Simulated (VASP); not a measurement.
Input of a VASP 6.6.1 run:

INCAR

```
SYSTEM = HCl
ALGO     = Normal         ! electronic algorithm
EDIFF    = 1E-6           ! SCF threshold, eV
EDIFFG   = -0.005         ! ionic threshold
ENCUT    = 600            ! plane-wave cutoff, eV
GGA      = PS             ! functional
IBRION   = 2              ! ionic algorithm
ISIF     = 3              ! what is computed and relaxed
ISMEAR   = 0              ! smearing method
LASPH    = .True.         ! aspherical terms in the spheres
LCHARG   = .False.        ! write CHGCAR
LREAL    = .False.        ! projectors in reciprocal space
LWAVE    = .False.        ! write WAVECAR
NELM     = 100            ! most SCF steps
NSW      = 100            ! ionic steps
PREC     = Accurate       ! precision mode
SIGMA    = 0.02           ! smearing width, eV
```

The input KPOINTS:

```
k-points
0
Gamma
  8 8 8
  0 0 0
```

Contents of POSCAR:

```
HCl
1.0
   -2.1253690000      2.8741810000      2.1719040000
    2.1253690000     -2.8741810000      2.1719040000
    2.1253690000      2.8741810000     -2.1719040000
H Cl
1 1
Direct
    0.6865240000      0.6865240000      0.0000000000
    0.9814760000      0.9814760000      0.0000000000
```

Potentials or basis: VASP PAW PBE potentials, release 64 (H, Cl).

Run with:

```console
$ cat potpaw_PBE.64/H/POTCAR potpaw_PBE.64/Cl/POTCAR > POTCAR
$ mpirun -np 1 vasp_std > vasp.out
```

Task: Predict the relaxed cell.

Result: a = 3.812 Å, b = 3.812 Å, c = 3.812 Å, α = 118.11°, β = 118.26°, γ = 93.18°.

Task: What does it give for the band gap on the k mesh?

Result: 5.10 eV, direct.

Task: Predict the space group after relaxing (to 0.05 Å).

Result: I4mm (No. 107).

Final structure:
```
H Cl
1.0
    -1.96024    1.95579    2.61961
     1.96024   -1.95579    2.61961
     1.96024    1.95579   -2.61961
H Cl
1 1
Direct
  0.71031 0.71031 0.00000
  0.95769 0.95769 0.00000
```

 Expect the measured gap to be larger: semilocal functionals such as PBEsol lack the derivative discontinuity.

Run time: the PBEsol cell relaxation behind this (2 atoms in its input) took 20 min (wall time) on one MPI rank of Intel Xeon Platinum 8488C (Sapphire Rapids). The host was shared with other jobs.
